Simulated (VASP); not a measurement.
Crystal: Co.

```xyz
2
Lattice="2.5071 0.0000 0.0000 -1.2535 2.1712 0.0000 0.0000 0.0000 4.0686" Properties=species:S:1:pos:R:3 pbc="T T T"
Co    0.0000    1.4475    1.0171
Co    1.2535    0.7237    3.0514
```

| Property | Result |
| --- | --- |
| Program | VASP 6.6.1 |
| Task | relaxation of cell and atoms |
| Functional | PBEsol |
| Potentials or basis | VASP PAW PBE potentials, release 64 (Co) |
| Cutoff | 600 eV |
| k mesh | 14 × 14 × 8 |
| Occupations | fermi-dirac, width 0.05 eV |
| Spin | collinear spin, ferromagnetic start |
| Starting moments | [1.7, 1.7] μB |

At the start: pressure -14.5 GPa; volume 11.07 Å³/atom.

How do energy, volume and symmetry change on relaxing?

Over 5 steps the energy falls by 38.3 meV/atom and the volume is 10.30 Å³/atom (-7.0 %); space group P6_3/mmc (No. 194, to 0.1 Å) before and after; moment 3.06 μB per cell.

Step by step:
| step | energy change (eV) | largest force (eV/Å) | pressure (GPa) | volume (Å³) |
| --- | --- | --- | --- | --- |
| 1 | 0.0000 | 0.0000 | -14.54 | 22.15 |
| 2 | 0.0279 | 0.0000 | 23.60 | 19.08 |
| 3 | -0.0765 | 0.0000 | -0.30 | 20.63 |
| 4 | -0.0765 | 0.0000 | 0.08 | 20.60 |
| 5 | -0.0765 | 0.0000 | 0.06 | 20.60 |

Final structure:
```xyz
2
Lattice="2.4504 0.0000 0.0000 -1.2252 2.1221 0.0000 0.0000 0.0000 3.9622" Properties=species:S:1:pos:R:3 pbc="T T T"
Co    0.0000    1.4147    0.9906
Co    1.2252    0.7074    2.9717
```

Caveat: the PAW data sets were made with another functional, which shifts forces and pressure a little.

Time and hardware: the PBEsol cell relaxation behind this (2 atoms in its input) took 4.7 min (wall time) on one MPI rank of Intel Xeon 8481C. The command was `mpirun -np 1 vasp_std > vasp.out`. The host was shared with other jobs, which can slow a run.
